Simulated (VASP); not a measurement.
Set up this calculation in VASP 6.6.1, as the native input.

* Task: single point
* Functional: PBE
* Potentials or basis: VASP PAW PBE potentials, release 64 (Zr_sv, H, Cl)
* Cutoff: 520 eV
* k mesh: 4 × 4 × 4
* Occupations: gaussian, width 0.1 eV
* Spin: no spin polarisation
* Dipole correction: no
* Further INCAR settings: ALGO = Normal; EDIFF = 1e-07; NBANDS = 30

The structure of ZrHCl4 lies in POSCAR:

```
ZrHCl4
1.0
    4.8922848400      0.0000000000      0.0000000000
    0.0000000000      4.8922848400      0.0000000000
    0.0000000000      0.0000000000      6.9815367700
Zr H Cl
1 1 4
Direct
    0.0000000000      0.0000000000      0.0000000000
    0.5000000000      0.5000000000      0.5000000000
    0.5000000000      0.0000000000      0.7628759100
    0.0000000000      0.5000000000      0.2371240900
    0.5000000000      0.0000000000      0.2371240900
    0.0000000000      0.5000000000      0.7628759100
```

The cell was generated, and may not be a known phase.

The input as run:

INCAR

```
PREC = Accurate ; ENCUT = 520
EDIFF = 1E-7 ; ISMEAR = 0
SIGMA = 0.1 ; LREAL = False
LASPH = True ; NELM = 60
ALGO = Normal ; ISIF = 2
LWAVE = False ; LCHARG = True
GGA = PE ; LELF = True
LVHAR = True ; NBANDS = 30
```

KPOINTS

```
Automatic mesh
0
Gamma
  4 4 4
```

Potentials or basis: VASP PAW PBE potentials, release 64 (Zr_sv, H, Cl).

Launch:

```bash
$ cat potpaw_PBE.64/Zr_sv/POTCAR potpaw_PBE.64/H/POTCAR potpaw_PBE.64/Cl/POTCAR > POTCAR
$ mpirun -np 1 vasp_std > vasp.out
```

Results of the run:

* Pressure: -9.7 GPa
* Largest force: 1.052 eV/Å
* Band gap on the k mesh: zero (an odd number of electrons rules out a gap without spin polarisation)

Caveat: the cell stands under tension; an odd number of electrons without spin polarisation forces a metal; a magnetic or distorted state may lie lower.

Wall time 2.2 min on 1 thread of Intel(R) Xeon(R) Platinum 8259CL CPU @ 2.50GHz (Skylake/Cascade Lake) (shared host), peak memory 0.29 GiB.
